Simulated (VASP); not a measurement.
Wanted: the native input for a VASP 6.6.1 run.

```yaml
Task: relaxation of cell and atoms
Functional: PBE
Potentials_or_basis: VASP PAW PBE potentials, release 64 (Be, Te, S)
Cutoff: 600 eV
k_mesh: 3 × 3 × 2
Occupations: gaussian, width 0.15 eV
Spin: no spin polarisation
Dipole_correction: no
Further_INCAR_settings: ALGO = Normal; EDIFF = 1e-07; IBRION = 2; EDIFFG = -0.08; NSW = 36; ISIF = 3
```

The structure of Be3Te2S lies in POSCAR:

```
Be3Te2S
1.0
    4.4925764000      0.0000000000      0.0000000000
    0.0000000000      4.4925764000      0.0000000000
    0.0000000000      0.0000000000      6.6515644200
Be Te S
3 2 1
Direct
    0.0000000000      0.0000000000      0.5000000000
    0.5000000000      0.5000000000      0.5000000000
    0.5000000000      0.5000000000      0.0000000000
    0.0000000000      0.5000000000      0.5000000000
    0.5000000000      0.0000000000      0.5000000000
    0.0000000000      0.0000000000      0.0000000000
```

The cell was generated, and may not be a known phase.

One way to write it, as run:

INCAR

```
SYSTEM = Be3Te2S
PREC     = Accurate       ! precision mode
ENCUT    = 600            ! plane-wave cutoff, eV
EDIFF    = 1E-7           ! SCF threshold, eV
ISMEAR   = 0              ! smearing method
SIGMA    = 0.15           ! smearing width, eV
LREAL    = .False.        ! projectors in reciprocal space
LASPH    = .True.         ! aspherical terms in the spheres
NELM     = 120            ! most SCF steps
ALGO     = Normal         ! electronic algorithm
ISIF     = 3              ! what is computed and relaxed
LWAVE    = .False.        ! write WAVECAR
LCHARG   = .False.        ! write CHGCAR
GGA      = PE             ! functional
IBRION   = 2              ! ionic algorithm
NSW      = 36             ! ionic steps
EDIFFG   = -0.08          ! ionic threshold
GGA_COMPAT= .False.      
NELMIN   = 4
```

KPOINTS

```
Automatic mesh
0
Gamma
  3 3 2
  0 0 0
```

Potentials or basis: VASP PAW PBE potentials, release 64 (Be, Te, S).

Run with:

```bash
$ cat potpaw_PBE.64/Be/POTCAR potpaw_PBE.64/Te/POTCAR potpaw_PBE.64/S/POTCAR > POTCAR
$ mpirun -np 1 vasp_std > vasp.out
```

It gave:

```json
{
  "Relaxed volume": "19.49 Å³/atom",
  "Relaxed cell": "a = 5.277 Å, b = 5.277 Å, c = 4.200 Å, α = 90.00°, β = 90.00°, γ = 90.00°",
  "Space group after relaxing (to 0.1 Å)": "P4/mmm (No. 123)",
  "Energy gained by relaxing": "767.5 meV/atom",
  "Ionic steps": "14",
  "Pressure after relaxing": "-0.2 GPa",
  "Band gap on the k mesh": "zero (bands 12 and 13 overlap by 1.54 eV)"
}
```

Caveat: the k points lie up to 0.75 Å⁻¹ apart in the final cell, too coarse for converged energies and pressures of a metal; a cell axis changed by over 15 % at a fixed basis, so the end point is rough; spin-orbit coupling is left out, which moves the levels of the heavy elements.

Run time: 4.9 min on 1 thread of Intel Xeon 8481C (shared host), peak memory 0.27 GiB.
